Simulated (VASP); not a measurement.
# SnO2 in VASP: further runs, part 2 of 2

VASP 6.6.1. Earlier steps stand in the parts before.

## (3) Single point, r2SCAN (uniaxial y strain +0.5%)

POSCAR

```
SnO2
1.0
    3.0620985980      0.0000000000      0.0000000000
   -1.5310492990      2.6651144507      0.0000000000
    0.0000000000      0.0000000000     28.8864204808
Sn O
1 2
Direct
    0.3335889748      0.6671779496      0.3115650832
    0.6665388459      0.3330776919      0.3533444184
    0.6665388459      0.3330776919      0.2697857480
```

INCAR.step1

```
SYSTEM = SnO2
ALGO = Normal
DIPOL = 0.5 0.5 0.312
EDIFF = 1E-4
ENCUT = 520
GGA = PE
IDIPOL = 3
ISMEAR = 0
LASPH = .True.
LCHARG = .False.
LDIPOL = .True.
LREAL = .False.
LWAVE = .True.
NBANDS = 20
NELM = 60
PREC = Accurate
SIGMA = 0.01
```

INCAR.step2

```
SYSTEM = SnO2
ALGO = Normal
DIPOL = 0.5 0.5 0.312
EDIFF = 1E-6
ENCUT = 520
IDIPOL = 3
ISIF = 2
ISMEAR = 0
ISTART = 1
LASPH = .True.
LCHARG = .True.
LDIPOL = .True.
LELF = .True.
LMIXTAU = .True.
LREAL = .False.
LVACPOTAV = .True.
LVHAR = .True.
LWAVE = .False.
METAGGA = R2SCAN
NBANDS = 20
NELM = 60
PREC = Accurate
SIGMA = 0.01
```

KPOINTS

```
k-points
0
Gamma
  12 12 1
  0 0 0
```

Potentials or basis: VASP PAW PBE potentials, release 64 (Sn_d, O).

Started as:

```bash
$ cat potpaw_PBE.64/Sn_d/POTCAR potpaw_PBE.64/O/POTCAR > POTCAR
$ cp INCAR.step1 INCAR
$ mpirun -np 1 vasp_std > vasp.out
$ cp INCAR.step2 INCAR
$ mpirun -np 1 vasp_std > vasp.out
```

OUTCAR:

```text
SYSTEM = SnO2
   EDIFF = 1E-6
   ENCUT = 520
   ISIF = 2
   ISMEAR = 0
   ISTART = 1
   LASPH = .True.
   LREAL = .False.
   METAGGA = R2SCAN
   NELM = 60
   PREC = Accurate

 ion  position               nearest neighbor table
   1  0.334  0.667  0.312-   2 2.14   3 2.14   2 2.14   3 2.14   2 2.15   3 2.15
   2  0.667  0.333  0.353-   1 2.14   1 2.14   1 2.15
   3  0.667  0.333  0.270-   1 2.14   1 2.14   1 2.15

  LATTYP: Found a base centered orthorhombic cell.
 ALAT       =     3.0620985980
 B/A-ratio  =     1.7407110616
 C/A-ratio  =     9.4335370192

  Lattice vectors:

 A1 = (   1.5310492990,  -2.6651144507,   0.0000000000)
 A2 = (   1.5310492990,   2.6651144507,   0.0000000000)
 A3 = (   0.0000000000,   0.0000000000,  28.8864204808)

Analysis of symmetry for initial positions (statically):
=====================================================================
 Subroutine PRICEL returns:
 Original cell was already a primitive cell.

 Routine SETGRP: Setting up the symmetry group for a
 base centered orthorhombic supercell.

 Subroutine GETGRP returns: Found  4 space group operations
 (whereof  2 operations were pure point group operations)
 out of a pool of  8 trial point group operations.

The static configuration has the point symmetry C_1h.
 The point group associated with its full space group is C_2v.

Analysis of symmetry for dynamics (positions and initial velocities):
=====================================================================
 Subroutine PRICEL returns:
 Original cell was already a primitive cell.

 Routine SETGRP: Setting up the symmetry group for a
 base centered orthorhombic supercell.

 Subroutine GETGRP returns: Found  4 space group operations
 (whereof  2 operations were pure point group operations)
 out of a pool of  8 trial point group operations.

The dynamic configuration has the point symmetry C_1h.
 The point group associated with its full space group is C_2v.

 Subroutine INISYM returns: Found  4 space group operations
 (whereof  2 operations are pure point group operations),
 and found     1 'primitive' translations

----------------------------------------------------------------------------------------

                                     Primitive cell

  volume of cell :     235.7375

  direct lattice vectors                    reciprocal lattice vectors
     3.062098598  0.000000000  0.000000000     0.326573416  0.187609204  0.000000000
    -1.531049299  2.665114451  0.000000000     0.000000000  0.375218408  0.000000000
     0.000000000  0.000000000 28.886420481     0.000000000  0.000000000  0.034618343

  length of vectors
     3.062098598  3.073588618 28.886420481     0.376626353  0.375218408  0.034618343

  position of ions in fractional coordinates (direct lattice)
     0.333588975  0.667177950  0.311565083
     0.666538846  0.333077692  0.353344418
     0.666538846  0.333077692  0.269785748

  ion indices of the primitive-cell ions
   primitive index   ion index
                 1           1
                 2           2
                 3           3

----------------------------------------------------------------------------------------

 KPOINTS: k-points

Automatic generation of k-mesh.
 Grid dimensions read from file:
 generate k-points for:   12   12    1

 Generating k-lattice:

  Cartesian coordinates                     Fractional coordinates (reciprocal lattice)
[... 41 lines left out ...]
 [... further k-points ...]
   k-points           NKPTS =     43   k-points in BZ     NKDIM =     43   number of bands    NBANDS=     20
   number of dos      NEDOS =    301   number of ions     NIONS =      3
   total plane-waves  NPLWV = 124416
   dimension x,y,z NGX =    24 NGY =   24 NGZ =  216
   dimension x,y,z NGXF=    48 NGYF=   48 NGZF=  432
   ions per type =               1   2
   NGX,Y,Z   is equivalent  to a cutoff of  13.03, 12.98, 12.43 a.u.
   NGXF,Y,Z  is equivalent  to a cutoff of  26.06, 25.96, 24.86 a.u.
 SYSTEM =  SnO2
   PREC   = accura    normal or accurate (medium, high low for compatibility)
   ISTART =      1    job   : 0-new  1-cont  2-samecut
   ICHARG =      0    charge: 1-file 2-atom 10-const
   ISPIN  =      1    spin polarized calculation?
   LNONCOLLINEAR =      F non collinear calculations
   LSORBIT =      F    spin-orbit coupling
   LASPH  =      T    aspherical Exc in radial PAW
   ENCUT  =  520.0 eV  38.22 Ry    6.18 a.u.   5.69  5.71 53.71*2*pi/ulx,y,z
   NELM   =     60;   NELMIN=  2; NELMDL=  0     # of ELM steps
   EDIFF  = 0.1E-05   stopping-criterion for ELM
   LREAL  =      F    real-space projection
   EDIFFG = 0.1E-04   stopping-criterion for IOM
   NSW    =      0    number of steps for IOM
   IBRION =     -1    ionic relax: 0-MD 1-quasi-New 2-CG
   NFREE  =      0    steps in history (QN), initial steepest desc. (CG)
   ISIF   =      2    stress and relaxation
   ISYM   =      2    0-nonsym 1-usesym 2-fastsym
   POTIM  = 0.5000    time-step for ionic-motion
   TEBEG  =    0.0;   TEEND  =   0.0 temperature during run
   PSTRESS=    0.0 pullay stress
   NELECT =      26.0000    total number of electrons
   NUPDOWN=      -1.0000    fix difference up-down
   EMIN   =  10.00;   EMAX   =-10.00  energy-range for DOS
   EFERMI =   0.00;   METHOD = LEGACY
   ISMEAR =     0;   SIGMA  =   0.01  broadening in eV -4-tet -1-fermi 0-gaus
   EFERMI_NEDOS =   21; number of points for ismear=-14 and -15
   IALGO  =     38    algorithm
   IMIX   =      4    mixing-type and parameters
     AMIX     =   0.40;   BMIX     =  1.00
     AMIX_MAG =   1.60;   BMIX_MAG =  1.00
  volume/ion in A,a.u.               =      78.58       530.28
  Fermi-wavevector in a.u.,A,eV,Ry     =   0.785096  1.483617  8.386311  0.616376
  Thomas-Fermi vector in A             =   1.889363
   LORBIT       =      0    0 simple, 1 ext, 2 COOP (PROOUT), +10 PAW based schemes
   METAGGA = R2SCAN    functional components
   LHFCALC =     F    Hartree Fock is set to
   AEXX    =    0.0000 exact exchange contribution
   IVDW    =     0    specifies the selected vdW correction
   LEPSILON=     F    determine dielectric tensor
   LRPA    =     F    only Hartree local field effects (RPA)
 non-spin polarized calculation
 Gauss-broadening in eV      SIGMA  =   0.01
  energy-cutoff  :      520.00
  volume of cell :      235.74
 maximum number of plane-waves:      6380
   NGX = 11   NGY = 11   NGZ =107

 dipolmoment           0.000000      0.000000      0.000000 electrons x Angstroem

 number of electron      26.0000001 magnetization

 dipolmoment           0.000000      0.000000     -0.000001 electrons x Angstroem

 Free energy of the ion-electron system (eV)
  ---------------------------------------------------
  ext. energy  EPLUGINS =         0.00000000
  ---------------------------------------------------
  free energy    TOTEN  =       -39.91171012 eV

  energy without entropy =      -39.91171012  energy(sigma->0) =      -39.91171012

 E-fermi :  -6.4871     XC(G=0):  -2.1029

 val. band max:       -6.5998615743   @ k =   0.3333   0.3333   0.0000
 cond. band min:      -5.6119644537   @ k =   0.0000   0.0000   0.0000
 fundamental gap:      0.9878971205
 Fermi energy:        -6.4871039531

 k-point     1 :       0.0000    0.0000    0.0000
  band No.  band energies     occupation
      1     -28.0078      2.00000
      2     -27.9977      2.00000
      3     -27.9439      2.00000
      4     -27.6414      2.00000
      5     -27.6404      2.00000
      6     -26.2912      2.00000
[... 541 lines left out ...]
     19       6.9474      0.00000
     20       7.9853      0.00000

 [... further k-points ...]

------------------------ aborting loop because EDIFF is reached ----------------------------------------

 vacuum level on the upper side and lower side of the slab       (xc-potential included)        -0.042        -0.042

  FORCE on cell =-STRESS in cart. coord.  units (eV):
  Direction    XX          YY          ZZ          XY          YZ          ZX
  --------------------------------------------------------------------------------------
  -------------------------------------------------------------------------------------
  Total        0.2023212     -0.0961120      0.1953458      0.0000000      0.0000000      0.0000000
  in kB        1.3750650     -0.6532199      1.3276567      0.0000000      0.0000000      0.0000000
  external PRESSURE =       0.6831673 kB  Pullay stress =       0.0000000 kB

 VOLUME and BASIS-vectors are now :
 -----------------------------------------------------------------------------
  energy-cutoff  :      520.00
  volume of cell :      235.74
      direct lattice vectors                 reciprocal lattice vectors
     3.062098598  0.000000000  0.000000000     0.326573416  0.187609204  0.000000000
    -1.531049299  2.665114451  0.000000000     0.000000000  0.375218408  0.000000000
     0.000000000  0.000000000 28.886420481     0.000000000  0.000000000  0.034618343

 POSITION                                       TOTAL-FORCE (eV/Angst)
 -----------------------------------------------------------------------------------
      0.00000      1.77811      9.00000        -0.000000      0.002183      0.000000
      1.53105      0.88769     10.20686         0.000000     -0.001092      0.108938
      1.53105      0.88769      7.79314         0.000000     -0.001092     -0.108938
 -----------------------------------------------------------------------------------
    total drift:                               -0.000004      0.000139      0.000092

  FREE ENERGIE OF THE ION-ELECTRON SYSTEM (eV)
  ---------------------------------------------------
  free  energy   TOTEN  =       -39.9117101242 eV

  energy  without entropy=      -39.9117101242  energy(sigma->0) =      -39.91171012

 vacuum level on the upper side and lower side of the slab         2.245         2.245
```

Run time: 47 min. Hardware: 1 thread of Intel Xeon 8259CL, shared host; peak memory 0.46 GiB.

What came out:

* Free energy: -39.9117 eV
* Largest force: 0.109 eV/Å
* Band gap on the k mesh: 0.99 eV (least direct gap 1.70 eV)
* Ionisation potential of the upper face: 8.84 eV

Forces on the atoms (eV/Å):
```
Sn   0.000  0.002  0.000
O    0.000 -0.001  0.109
O    0.000 -0.001 -0.109
```

Levels at points of the mesh, in eV from the valence-band top:
| k point | band 9 | band 10 | band 11 | band 12 | band 13 | band 14 | band 15 | band 16 | band 17 | band 18 |
| --- | --- | --- | --- | --- | --- | --- | --- | --- | --- | --- |
| (0.00, 0.00, 0.00) | -1.52 | -1.50 | -0.92 | -0.90 | -0.71 | 0.99 | 6.59 | 8.81 | 8.98 | 9.07 |
| (0.50, 0.00, 0.00) | -3.85 | -3.61 | -2.92 | -1.08 | -0.07 | 4.50 | 5.15 | 10.41 | 11.71 | 13.27 |
| (0.00, 0.50, 0.00) | -3.87 | -3.62 | -2.87 | -1.05 | -0.07 | 4.58 | 5.12 | 10.46 | 11.81 | 13.22 |

Caveat: the cell differs from its parent crystal (uniaxial y strain +0.5%); the PAW data sets were made with another functional, which shifts forces and pressure a little; spin-orbit coupling is left out, which moves the levels of the heavy elements.

## (4) Single point, HSE06 (uniaxial x strain -2.0%)

POSCAR

```
SnO2
1.0
    3.0008566261      0.0000000000      0.0000000000
   -1.5004283130      2.6518551748      0.0000000000
    0.0000000000      0.0000000000     28.8864204808
Sn O
1 2
Direct
    0.3345361854      0.6690723708      0.3115650832
    0.6660652406      0.3321304813      0.3534883141
    0.6660652406      0.3321304813      0.2696418523
```

INCAR.step1

```
SYSTEM = SnO2
  PREC = Accurate
  ENCUT = 520
  EDIFF = 1E-5
  ISMEAR = 0
  SIGMA = 0.01
  LREAL = .FALSE.
  LASPH = .TRUE.
  NELM = 60
  ALGO = Normal
  ISIF = 2
  LWAVE = .TRUE.
  LDIPOL = .TRUE.
  IDIPOL = 3
  DIPOL = 0.5 0.5 0.312
  GGA = PE
  NBANDS = 20
```

INCAR.step2

```
SYSTEM = SnO2
  PREC = Accurate
  ENCUT = 520
  EDIFF = 1E-7
  ISMEAR = 0
  SIGMA = 0.01
  LREAL = .FALSE.
  LASPH = .TRUE.
  NELM = 60
  ALGO = Normal
  ISIF = 2
  LWAVE = .FALSE.
  LCHARG = .TRUE.
  LDIPOL = .TRUE.
  IDIPOL = 3
  DIPOL = 0.5 0.5 0.312
  GGA = PE
  LHFCALC = .TRUE.
  HFSCREEN = 0.2079
  PRECFOCK = Normal
  LELF = .TRUE.
  LVHAR = .TRUE.
  LVACPOTAV = .TRUE.
  ISTART = 1
  NBANDS = 20
```

KPOINTS

```
Automatic mesh
0
G
  6 6 1
  0 0 0
```

Started as:

```bash
$ cat potpaw_PBE.64/Sn_d/POTCAR potpaw_PBE.64/O/POTCAR > POTCAR
$ cp INCAR.step1 INCAR
$ mpirun -np 1 vasp_std > vasp.out
$ cp INCAR.step2 INCAR
$ mpirun -np 1 vasp_std > vasp.out
```

It took 2.1 h on 1 thread of Intel Xeon Platinum 8375C at 2.90GHz (Ice Lake), shared host; peak memory 0.52 GiB.

The run converged. Its results:

```
Free energy            : -21.3000 eV
Largest force          : 0.275 eV/Å
Band gap on the k mesh : 2.09 eV (least direct gap 2.76 eV)
```

Forces in eV/Å, atoms in the order of the input:
```
Sn   0.000 -0.003  0.000
O    0.000  0.001 -0.275
O    0.000  0.001  0.275
```

Levels at points of the mesh, in eV from the valence-band top:
| k point | band 10 | band 11 | band 12 | band 13 | band 14 | band 15 | band 16 | band 17 |
| --- | --- | --- | --- | --- | --- | --- | --- | --- |
| (0.00, 0.00, 0.00) | -1.22 | -0.81 | -0.74 | -0.66 | 2.09 | 7.78 | 9.61 | 9.83 |
| (0.50, 0.00, 0.00) | -3.82 | -2.88 | -0.93 | -0.07 | 5.73 | 6.41 | 11.70 | 13.09 |
| (0.00, 0.50, 0.00) | -3.87 | -2.68 | -0.83 | -0.09 | 6.08 | 6.25 | 11.94 | 13.50 |

Caveat: the cell differs from its parent crystal (uniaxial x strain -2.0%); the PAW data sets were made with another functional, which shifts forces and pressure a little; spin-orbit coupling is left out, which moves the levels of the heavy elements.

## (5) Overview

| level | cell | k mesh | grid for exact exchange (PRECFOCK) | share of exact exchange | screening parameter | gap on the mesh (eV) | largest force (eV/Å) |
| --- | --- | --- | --- | --- | --- | --- | --- |
| r2SCAN | a = 3.001, b = 3.047, c = 28.886 Å, angles 90.0, 90.0, 119.5°, 3 atoms, uniaxial x strain -2.0% | 12 × 12 × 1 | - | - | - | 1.17 | 0.12 |
| r2SCAN | a = 3.062, b = 3.074, c = 28.886 Å, angles 90.0, 90.0, 119.9°, 3 atoms, uniaxial y strain +0.5% | 12 × 12 × 1 | - | - | - | 0.99 | 0.11 |
| HSE06 | a = 3.001, b = 3.047, c = 28.886 Å, angles 90.0, 90.0, 119.5°, 3 atoms, uniaxial x strain -2.0% | 6 × 6 × 1 | Normal | 0.25 | 0.2079 1/Å | 2.09 | 0.27 |

Alike in all rows: task single point; potentials or basis VASP PAW PBE potentials, release 64 (Sn_d, O); no spin polarisation; cutoff (eV) 520; smearing gaussian 0.01 eV.

Caveats: the PAW data sets were made with another functional, which shifts forces and pressure a little; spin-orbit coupling is left out, which moves the levels of the heavy elements.

Total energies depend on the potentials used, so only differences within one code and one set of settings carry meaning.
